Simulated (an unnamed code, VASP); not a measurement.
**P in VASP and in the unnamed code**

```
CELL_PARAMETERS angstrom
1.65545 -5.15950 0.00000
1.65545 5.15950 0.00000
0.00000 0.00000 4.18749
ATOMIC_POSITIONS crystal
P 0.89487 0.10513 0.07269
P 0.60513 0.39487 0.57269
P 0.10513 0.89487 0.92731
P 0.39487 0.60513 0.42731
```

Change from the starting cell: z stretched by -3 %, ions relaxed.

Alike in both runs: functional PBE; k mesh 15 × 15 × 11; occupations fermi-dirac, width 0.05 eV; no spin polarisation.

The unnamed code relaxed the structure, and its values are those at the end. VASP's run is a single point on that final structure, the one shown.

```csv
,VASP,unnamed code
version,VASP 6.6.1,unnamed code
potentials or method,"VASP PAW PBE potentials, release 64 (P)","plane-wave PAW, scalar-relativistic"
plane-wave cutoff (eV),520,420
valence electrons in the cell,20,20
```

VASP gave:

```
pressure (GPa)                     : 3.1
rms of the force components (eV/Å) : 0.034
```

Question: Which values does the unnamed code return?

Answer: Pressure (GPa): 3.4; rms of the force components (eV/Å): 0.003.

The unnamed code's warnings: stress scf threshold loose.

Time and hardware:

|  | VASP | unnamed code |
| --- | --- | --- |
| wall time | not given | 39 s |
| run on | 1 core | 1 thread |
| processor | Intel Xeon 8259CL | Intel Xeon 6975P-C (Granite Rapids) |
| launch command | `mpirun -np 1 vasp_std > vasp.out` | `dft run input.yaml --threads 1 --pin off --max-ram 3072MiB --backend cpu --events-out ev --progress --plain --runs-dir out` |

Each time is that of a single run on a host shared with other jobs, which can slow it. The unnamed code's time covers its whole relaxation, of 4 steps. The unnamed code was a development build. These times show the scale of the cost.
